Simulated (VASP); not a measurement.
Wanted: the native input for a VASP 6.6.1 run.

* Task: single point
* Functional: LDA
* Potentials or basis: VASP PAW LDA potentials, release 64 (O)
* Cutoff: 520 eV
* k mesh: 1 × 1 × 1
* Occupations: fermi-dirac, width 0.01 eV
* Spin: collinear spin, ferromagnetic start
* Starting moments: [0.545, 0.545] μB
* Dipole correction: no
* Further INCAR settings: ALGO = Normal; EDIFF = 1e-07; NBANDS = 17

The structure of O2 lies in POSCAR:

```
O
1.0
   12.0000000000      0.0000000000      0.0000000000
    0.0000000000     12.3000000000      0.0000000000
    0.0000000000      0.0000000000     12.6000000000
O
2
Direct
    0.5000000000      0.5000000000      0.4523849040
    0.5000000000      0.5000000000      0.5476150960
```

These files were run (other wordings do the same):

INCAR

```
PREC     = Accurate       # precision mode
ENCUT    = 520            # plane-wave cutoff, eV
EDIFF    = 1E-7           # SCF threshold, eV
ISMEAR   = -1             # smearing method
SIGMA    = 0.01           # smearing width, eV
LREAL    = False          # projectors in reciprocal space
LASPH    = True           # aspherical terms in the spheres
NELM     = 150            # most SCF steps
ALGO     = Normal         # electronic algorithm
ISIF     = 2              # what is computed and relaxed
LWAVE    = False          # write WAVECAR
LCHARG   = False          # write CHGCAR
ISPIN    = 2              # spin polarisation
MAGMOM   = 0.545 0.545    # initial moments
LORBIT   = 11             # projections on sites
NBANDS   = 17             # bands
```

KPOINTS

```
regular mesh
0
Gamma
  1 1 1
```

Potentials or basis: VASP PAW LDA potentials, release 64 (O).

Run with:

```sh
$ cat potpaw_LDA.64/O/POTCAR > POTCAR
$ mpirun -np 1 vasp_gam > vasp.out
```

Results of the run:

```json
{"Largest force": "1.777 eV/Å", "Gap between the frontier levels": "1.97 eV", "Net moment": "2.00 μB per cell", "Site moments": "O +0.80 μB", "Valence electrons inside the program's atomic spheres": "O 4.92"}
```

Caveat: the standard files for N, O and F lose accuracy on very short bonds.

It took 3 min on 1 thread of Intel Xeon 8481C (shared host), peak memory 1 GiB.
